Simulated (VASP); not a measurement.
# BN (P6_3mc) in VASP: single point with LDA

Aim: the single point of BN with LDA.

All numbers are computed with VASP 6.6.1; they aren't measurements. Logs are shortened: lines on timing, memory, paths and dates and some standing lists are left out, and cuts for length are marked.

## Step 1: The cell of the first run

Symmetry: P6_3mc, No. 186, hexagonal system. Conventional cell: a = 2.503 Å, b = 2.503 Å, c = 4.227 Å, α = 90.00°, β = 90.00°, γ = 120.00°. B (site symmetry 3m) has 4 N at 1.54 to 1.58 Å within 2.1 Å. N (site symmetry 3m) has 4 B at 1.54 to 1.58 Å within 2.1 Å.

## Step 2: Single point, LDA

Contents of INCAR:

```
  ALGO = Normal
  EDIFF = 1E-6
  ENCUT = 600
  GGA_COMPAT = F
  ISIF = 2
  ISMEAR = 0
  LASPH = T
  LCHARG = F
  LREAL = F
  LWAVE = F
  NBANDS = 16
  NELM = 120
  PREC = Accurate
  SIGMA = 0.05
```

Contents of KPOINTS:

```
k-points
0
Gamma
  12 12 6
```

Contents of POSCAR:

```
BN
1.0
    2.5028608097      0.0000000000      0.0000000000
   -1.2514304049      2.1675410433      0.0000000000
    0.0000000000      0.0000000000      4.2268550000
B N
2 2
Direct
    0.6666666667      0.3333333333      0.9997240000
    0.3333333333      0.6666666667      0.4997240000
    0.6666666667      0.3333333333      0.6252760000
    0.3333333333      0.6666666667      0.1252760000
```

Potentials or basis: VASP PAW LDA potentials, release 64 (B, N).

Run with:

```sh
$ cat potpaw_LDA.64/B/POTCAR potpaw_LDA.64/N/POTCAR > POTCAR
$ mpirun -np 1 vasp_std > vasp.out
```

OUTCAR:

```text
EDIFF = 1E-6
   ENCUT = 600
   ISIF = 2
   ISMEAR = 0
   LASPH = T
   LREAL = F
   NELM = 120
   PREC = Accurate

 ion  position               nearest neighbor table
   1  0.667  0.333  1.000-   4 1.54   4 1.54   4 1.54   3 1.58
   2  0.333  0.667  0.500-   3 1.54   3 1.54   3 1.54   4 1.58
   3  0.667  0.333  0.625-   2 1.54   2 1.54   2 1.54   1 1.58
   4  0.333  0.667  0.125-   1 1.54   1 1.54   1 1.54   2 1.58

  LATTYP: Found a hexagonal cell.
 ALAT       =     2.5028608097
 C/A-ratio  =     1.6888094550

  Lattice vectors:

 A1 = (   2.5028608097,   0.0000000000,   0.0000000000)
 A2 = (  -1.2514304049,   2.1675410433,   0.0000000000)
 A3 = (   0.0000000000,   0.0000000000,   4.2268550000)

Analysis of symmetry for initial positions (statically):
=====================================================================
 Subroutine PRICEL returns:
 Original cell was already a primitive cell.

 Routine SETGRP: Setting up the symmetry group for a
 hexagonal supercell.

 Subroutine GETGRP returns: Found 12 space group operations
 (whereof  6 operations were pure point group operations)
 out of a pool of 24 trial point group operations.

The static configuration has the point symmetry C_3v.
 The point group associated with its full space group is C_6v.

Analysis of symmetry for dynamics (positions and initial velocities):
=====================================================================
 Subroutine PRICEL returns:
 Original cell was already a primitive cell.

 Routine SETGRP: Setting up the symmetry group for a
 hexagonal supercell.

 Subroutine GETGRP returns: Found 12 space group operations
 (whereof  6 operations were pure point group operations)
 out of a pool of 24 trial point group operations.

The dynamic configuration has the point symmetry C_3v.
 The point group associated with its full space group is C_6v.

 Subroutine INISYM returns: Found 12 space group operations
 (whereof  6 operations are pure point group operations),
 and found     1 'primitive' translations

----------------------------------------------------------------------------------------

                                     Primitive cell

  volume of cell :      22.9309

  direct lattice vectors                    reciprocal lattice vectors
     2.502860810  0.000000000  0.000000000     0.399542794  0.230676139  0.000000000
    -1.251430405  2.167541043  0.000000000     0.000000000  0.461352279  0.000000000
     0.000000000  0.000000000  4.226855000     0.000000000  0.000000000  0.236582518

  length of vectors
     2.502860810  2.502860810  4.226855000     0.461352279  0.461352279  0.236582518

  position of ions in fractional coordinates (direct lattice)
     0.666666667  0.333333333  0.999724000
     0.333333333  0.666666667  0.499724000
     0.666666667  0.333333333  0.625276000
     0.333333333  0.666666667  0.125276000

  ion indices of the primitive-cell ions
   primitive index   ion index
                 1           1
                 2           2
                 3           3
                 4           4

----------------------------------------------------------------------------------------

 KPOINTS: k-points

Automatic generation of k-mesh.
 Grid dimensions read from file:
 generate k-points for:   12   12    6

 Generating k-lattice:

  Cartesian coordinates                     Fractional coordinates (reciprocal lattice)
     0.033295233  0.019223012  0.000000000     0.083333333  0.000000000  0.000000000
     0.000000000  0.038446023  0.000000000     0.000000000  0.083333333  0.000000000
     0.000000000  0.000000000  0.039430420     0.000000000  0.000000000  0.166666667

  Length of vectors
     0.038446023  0.038446023  0.039430420

  Shift w.r.t. Gamma in fractional coordinates (k-lattice)
     0.000000000  0.000000000  0.000000000

 Subroutine IBZKPT returns following result:
 ===========================================

 Found     76 irreducible k-points:

 Following reciprocal coordinates:
            Coordinates               Weight
  0.000000  0.000000  0.000000      1.000000
  0.083333  0.000000  0.000000      6.000000
  0.166667  0.000000  0.000000      6.000000
  0.250000  0.000000  0.000000      6.000000
  0.333333  0.000000  0.000000      6.000000
  0.416667  0.000000  0.000000      6.000000
[... 16 lines left out ...]
  0.250000  0.000000  0.166667     12.000000
  0.333333  0.000000  0.166667     12.000000
 [... further k-points ...]
   k-points           NKPTS =     76   k-points in BZ     NKDIM =     76   number of bands    NBANDS=     16
   number of dos      NEDOS =    301   number of ions     NIONS =      4
   total plane-waves  NPLWV =  14400
   dimension x,y,z NGX =    20 NGY =   20 NGZ =   36
   dimension x,y,z NGXF=    40 NGYF=   40 NGZF=   72
   ions per type =               2   2
   NGX,Y,Z   is equivalent  to a cutoff of  13.28, 13.28, 14.16 a.u.
   NGXF,Y,Z  is equivalent  to a cutoff of  26.57, 26.57, 28.32 a.u.
 SYSTEM =  unknown system
   PREC   = accura    normal or accurate (medium, high low for compatibility)
   ISTART =      0    job   : 0-new  1-cont  2-samecut
   ICHARG =      2    charge: 1-file 2-atom 10-const
   ISPIN  =      1    spin polarized calculation?
   LNONCOLLINEAR =      F non collinear calculations
   LSORBIT =      F    spin-orbit coupling
   LASPH  =      T    aspherical Exc in radial PAW
   ENCUT  =  600.0 eV  44.10 Ry    6.64 a.u.   5.00  5.00  8.44*2*pi/ulx,y,z
   NELM   =    120;   NELMIN=  2; NELMDL= -5     # of ELM steps
   EDIFF  = 0.1E-05   stopping-criterion for ELM
   LREAL  =      F    real-space projection
   EDIFFG = 0.1E-04   stopping-criterion for IOM
   NSW    =      0    number of steps for IOM
   IBRION =     -1    ionic relax: 0-MD 1-quasi-New 2-CG
   NFREE  =      0    steps in history (QN), initial steepest desc. (CG)
   ISIF   =      2    stress and relaxation
   ISYM   =      2    0-nonsym 1-usesym 2-fastsym
   POTIM  = 0.5000    time-step for ionic-motion
   TEBEG  =    0.0;   TEEND  =   0.0 temperature during run
   PSTRESS=    0.0 pullay stress
   NELECT =      16.0000    total number of electrons
   NUPDOWN=      -1.0000    fix difference up-down
   EMIN   =  10.00;   EMAX   =-10.00  energy-range for DOS
   EFERMI =   0.00;   METHOD = LEGACY
   ISMEAR =     0;   SIGMA  =   0.05  broadening in eV -4-tet -1-fermi 0-gaus
   EFERMI_NEDOS =   21; number of points for ismear=-14 and -15
   IALGO  =     38    algorithm
   IMIX   =      4    mixing-type and parameters
     AMIX     =   0.40;   BMIX     =  1.00
     AMIX_MAG =   1.60;   BMIX_MAG =  1.00
  volume/ion in A,a.u.               =       5.73        38.69
  Fermi-wavevector in a.u.,A,eV,Ry     =   1.452026  2.743931 28.686241  2.108379
  Thomas-Fermi vector in A             =   2.569455
   LORBIT       =      0    0 simple, 1 ext, 2 COOP (PROOUT), +10 PAW based schemes
   GGA     = CA    functional components
   LHFCALC =     F    Hartree Fock is set to
   AEXX    =    0.0000 exact exchange contribution
   IVDW    =     0    specifies the selected vdW correction
   LEPSILON=     F    determine dielectric tensor
   LRPA    =     F    only Hartree local field effects (RPA)
 non-spin polarized calculation
 Gauss-broadening in eV      SIGMA  =   0.05
  energy-cutoff  :      600.00
  volume of cell :       22.93
 maximum number of plane-waves:       781
 NGX is ok and might be reduce to    20

 number of electron      16.0000000 magnetization

 Free energy of the ion-electron system (eV)
  ---------------------------------------------------
  ext. energy  EPLUGINS =         0.00000000
  ---------------------------------------------------
  free energy    TOTEN  =       -38.73889659 eV

  energy without entropy =      -38.73889659  energy(sigma->0) =      -38.73889659

 E-fermi :   8.2236     XC(G=0): -13.2416

 val. band max:        7.9551548788   @ k =   0.0000   0.0000   0.0000
 cond. band min:      12.7811719005   @ k =   0.3333   0.3333   0.0000
 fundamental gap:      4.8260170216
 Fermi energy:         8.2235841628

 k-point     1 :       0.0000    0.0000    0.0000
  band No.  band energies     occupation
      1     -12.6659      2.00000
      2      -8.4958      2.00000
      3      -3.3518      2.00000
      4       5.9112      2.00000
      5       5.9112      2.00000
      6       7.5736      2.00000
[... 8 lines left out ...]
     15      19.9583      0.00000
     16      24.0357      0.00000

 k-point     2 :       0.0833    0.0000    0.0000
  band No.  band energies     occupation
      1     -12.5082      2.00000
      2      -8.3706      2.00000
      3      -3.1955      2.00000
      4       5.2036      2.00000
      5       5.6118      2.00000
      6       7.3705      2.00000
[... 8 lines left out ...]
     15      20.4163      0.00000
     16      23.8095      0.00000

 k-point     3 :       0.1667    0.0000    0.0000
  band No.  band energies     occupation
      1     -12.0394      2.00000
      2      -8.0098      2.00000
      3      -2.7322      2.00000
      4       3.4876      2.00000
      5       4.9120      2.00000
      6       5.9200      2.00000
[... 8 lines left out ...]
     15      21.6024      0.00000
     16      23.1924      0.00000

 k-point     4 :       0.2500    0.0000    0.0000
  band No.  band energies     occupation
      1     -11.2753      2.00000
      2      -7.4717      2.00000
      3      -1.9842      2.00000
      4       1.4318      2.00000
      5       4.0920      2.00000
      6       4.1313      2.00000
[... 8 lines left out ...]
     15      23.1233      0.00000
     16      23.6249      0.00000
[... 324 lines left out ...]
 k-point    22 :       0.1667    0.0000    0.1667
  band No.  band energies     occupation
      1     -11.8770      2.00000
      2      -8.5528      2.00000
      3      -1.9174      2.00000
      4       3.6241      2.00000
      5       5.0400      2.00000
      6       5.5113      2.00000
[... 8 lines left out ...]
     15      21.4107      0.00000
     16      23.2092      0.00000

 k-point    23 :       0.2500    0.0000    0.1667
  band No.  band energies     occupation
      1     -11.1175      2.00000
      2      -7.9587      2.00000
      3      -1.2962      2.00000
      4       1.6266      2.00000
      5       3.6900      2.00000
      6       4.2667      2.00000
[... 8 lines left out ...]
     15      22.7910      0.00000
     16      23.6724      0.00000

 k-point    24 :       0.3333    0.0000    0.1667
  band No.  band energies     occupation
      1     -10.1060      2.00000
      2      -7.2977      2.00000
      3      -1.0508      2.00000
      4       0.3353      2.00000
      5       1.8237      2.00000
      6       3.6161      2.00000
[... 8 lines left out ...]
     15      24.1895      0.00000
     16      24.4844      0.00000

 [... further k-points ...]

------------------------ aborting loop because EDIFF is reached ----------------------------------------

  FORCE on cell =-STRESS in cart. coord.  units (eV):
  Direction    XX          YY          ZZ          XY          YZ          ZX
  --------------------------------------------------------------------------------------
  -------------------------------------------------------------------------------------
  Total        1.3494449      1.3494449     -1.6496045     -0.0000000      0.0000000      0.0000000
  in kB       94.2853816     94.2853816   -115.2574595     -0.0000000      0.0000000      0.0000000
  external PRESSURE =      24.4377679 kB  Pullay stress =       0.0000000 kB

 VOLUME and BASIS-vectors are now :
 -----------------------------------------------------------------------------
  energy-cutoff  :      600.00
  volume of cell :       22.93
      direct lattice vectors                 reciprocal lattice vectors
     2.502860810  0.000000000  0.000000000     0.399542794  0.230676139  0.000000000
    -1.251430405  2.167541043  0.000000000     0.000000000  0.461352279  0.000000000
     0.000000000  0.000000000  4.226855000     0.000000000  0.000000000  0.236582518

 POSITION                                       TOTAL-FORCE (eV/Angst)
 -----------------------------------------------------------------------------------
      1.25143      0.72251      4.22569         0.000000     -0.000000     -0.040421
     -0.00000      1.44503      2.11226        -0.000000      0.000000     -0.040421
      1.25143      0.72251      2.64295         0.000000     -0.000000      0.040421
     -0.00000      1.44503      0.52952        -0.000000      0.000000      0.040421
 -----------------------------------------------------------------------------------
    total drift:                               -0.000000     -0.000000      0.000862

  FREE ENERGIE OF THE ION-ELECTRON SYSTEM (eV)
  ---------------------------------------------------
  free  energy   TOTEN  =       -38.7388965862 eV

  energy  without entropy=      -38.7388965862  energy(sigma->0) =      -38.73889659
```

It took 25 s on 1 thread of Intel Xeon 8481C, shared host; peak memory 0.14 GiB.

What came out:

```yaml
Free_energy: -38.7389 eV
Pressure: 2.4 GPa
Largest_force: 0.040 eV/Å
Band_gap_on_the_k_mesh: 4.83 eV (least direct gap 7.98 eV)
```

Forces on the atoms (eV/Å):
```
B    0.000  0.000 -0.040
B    0.000  0.000 -0.040
N    0.000  0.000  0.040
N    0.000  0.000  0.040
```

Levels at points of the mesh, in eV from the valence-band top:
| k point | band 5 | band 6 | band 7 | band 8 | band 9 | band 10 | band 11 | band 12 |
| --- | --- | --- | --- | --- | --- | --- | --- | --- |
| (0.00, 0.00, 0.00) | -2.04 | -0.38 | 0.00 | 0.00 | 7.98 | 8.55 | 8.55 | 10.39 |
| (0.50, 0.00, 0.00) | -7.05 | -5.05 | -4.59 | -2.27 | 6.92 | 7.74 | 10.76 | 11.77 |
| (0.00, 0.00, 0.50) | -1.13 | -1.13 | -1.13 | -1.13 | 9.97 | 9.97 | 10.08 | 10.08 |
| (0.50, 0.00, 0.50) | -3.87 | -3.87 | -3.79 | -3.79 | 6.51 | 6.51 | 10.07 | 10.07 |

Caveat: the stress differs along the axes, from -12 to 9 GPa.
